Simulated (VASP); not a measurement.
Crystal: BeTeS4.

```
CELL_PARAMETERS angstrom
-3.21644 3.21644 3.52881
3.21644 -3.21644 3.52881
3.21644 3.21644 -3.52881
ATOMIC_POSITIONS crystal
Be 0.50000 0.50000 0.00000
Te 0.00000 0.00000 0.00000
S 0.50000 0.50000 0.50000
S 0.00000 0.00000 0.50000
S 0.50000 0.00000 0.00000
S 0.00000 0.50000 0.00000
```

The cell was generated, and may not be a known phase.

| Property | Result |
| --- | --- |
| Program | VASP 6.6.1 |
| Task | relaxation of cell and atoms |
| Functional | PBE |
| Potentials or basis | VASP PAW PBE potentials, release 64 (Be, Te, S) |
| Cutoff | 600 eV |
| k mesh | 3 × 3 × 3 |
| Occupations | gaussian, width 0.15 eV |
| Spin | no spin polarisation |

At the start: pressure -9.1 GPa; volume 24.34 Å³/atom.

Q: Where does the relaxation end?

A: Over 4 steps the energy falls by 164.3 meV/atom and the volume is 19.90 Å³/atom (-18.2 %); space group I4/mmm (No. 139, to 0.1 Å) before and after.

The path:
| step | energy change (eV) | largest force (eV/Å) | pressure (GPa) | volume (Å³) |
| --- | --- | --- | --- | --- |
| 1 | 0.0000 | 0.0000 | -9.09 | 146.03 |
| 2 | -0.9754 | 0.0000 | 0.52 | 118.70 |
| 3 | -0.9757 | 0.0000 | 0.28 | 119.09 |
| 4 | -0.9859 | 0.0000 | 0.10 | 119.40 |

Final structure:
```
Be Te S
1.0
    -2.95878    2.95878    3.40976
     2.95878   -2.95878    3.40976
     2.95878    2.95878   -3.40976
Be Te S
1 1 4
Direct
  0.50000 0.50000 0.00000
  0.00000 0.00000 0.00000
  0.50000 0.50000 0.50000
  0.00000 0.00000 0.50000
  0.50000 0.00000 0.00000
  0.00000 0.50000 0.00000
```

Caveat: the k points lie up to 0.47 Å⁻¹ apart in the final cell, too coarse for converged energies and pressures of a metal; the volume moved by over 15 % at a fixed basis, so the end points are rough.

Timing: the PBE cell relaxation behind this (6 atoms in its input) needed 2.2 min of wall time on one MPI rank of Intel Xeon (Emerald Rapids). The command was `mpirun -np 1 vasp_std > vasp.out`. The host was shared with other jobs.
